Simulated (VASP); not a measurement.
Set up this calculation in VASP 6.6.1, as the native input.

```
Task                   : single point
Functional             : r2SCAN
Potentials or basis    : VASP PAW PBE potentials, release 64 (Mg, F)
Cutoff                 : 520 eV
k mesh                 : 6 × 6 × 4
Occupations            : gaussian, width 0.02 eV
Spin                   : no spin polarisation
Further INCAR settings : ALGO = Normal; EDIFF = 1e-07
```

The structure of MgF2 lies in POSCAR:

```
MgF2
1.0
    5.4221200000     -1.9307600000      0.3880100000
    5.4221200000      1.9307600000      0.3880100000
   -4.0151300000      0.0000000000      4.9024100000
Mg F
2 4
Direct
    0.8887300000      0.8887300000      0.1398800000
    0.1112700000      0.1112700000      0.8601200000
    0.6627400000      0.6627400000      0.9102600000
    0.0000000000      0.0000000000      0.5000000000
    0.3372600000      0.3372600000      0.0897400000
    0.0000000000      0.0000000000      1.0000000000
```

The input as run:

INCAR

```
  PREC = Accurate
  ENCUT = 520
  EDIFF = 1E-7
  ISMEAR = 0
  SIGMA = 0.02
  LREAL = False
  LASPH = True
  NELM = 80
  ALGO = Normal
  ISIF = 2
  LWAVE = False
  LCHARG = False
  METAGGA = R2SCAN
  LMIXTAU = True
```

KPOINTS

```
regular mesh
0
Gamma
  6 6 4
```

Potentials or basis: VASP PAW PBE potentials, release 64 (Mg, F).

The run is started by

```console
$ cat potpaw_PBE.64/Mg/POTCAR potpaw_PBE.64/F/POTCAR > POTCAR
$ mpirun -np 1 vasp_std > vasp.out
```

It gave:

| Quantity | Value |
| --- | --- |
| Pressure | -0.8 GPa |
| Largest force | 0.019 eV/Å |
| Band gap on the k mesh | 7.31 eV (least direct gap 7.38 eV) |

Caveat: the PAW data sets were made with another functional, which shifts forces and pressure a little.

Wall time 14 min on 1 thread of Intel(R) Xeon(R) Platinum 8259CL CPU @ 2.50GHz (Skylake/Cascade Lake), with other jobs on the host, peak memory 0.4 GiB.
